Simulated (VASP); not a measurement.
BN, 4 atoms in the cell. It takes space group P6_3/mmc (No. 194, hexagonal). The conventional cell has a = 2.551 Å, b = 2.551 Å, c = 6.792 Å, α = 90.00°, β = 90.00°, γ = 120.00°. Within 2.0 Å of B (site symmetry -6m2) lie 3 N at 1.47 Å. Within 2.0 Å of N (site symmetry -6m2) lie 3 B at 1.47 Å.  This cell differs from its parent crystal: biaxial strain in the a-b plane: +2.0 %.

- Program: VASP 6.6.1
- Task: single point
- Functional: r2SCAN
- Potentials or basis: VASP PAW PBE potentials, release 64 (B, N)
- Cutoff: 520 eV
- k mesh: 12 × 12 × 4
- Occupations: gaussian, width 0.02 eV
- Spin: no spin polarisation
- Dipole correction: no
- Further INCAR settings: ALGO = Normal; EDIFF = 1e-07; NBANDS = 16

Potentials or basis: VASP PAW PBE potentials, release 64 (B, N).

The run is started by

```sh
$ cat potpaw_PBE.64/B/POTCAR potpaw_PBE.64/N/POTCAR > POTCAR
$ cp INCAR.step1 INCAR
$ mpirun -np 1 vasp_std > vasp.out
$ cp INCAR.step2 INCAR
$ mpirun -np 1 vasp_std > vasp.out
```

Hardware: 1 thread of Intel(R) Xeon(R) 6975P-C (Granite Rapids), with other jobs on the host.

Problem. Estimate the wall time of this run.

Solution. Run time: 73 s on 1 thread of Intel(R) Xeon(R) 6975P-C (Granite Rapids) (shared host), peak memory 0.17 GiB. Counts: k points 57.
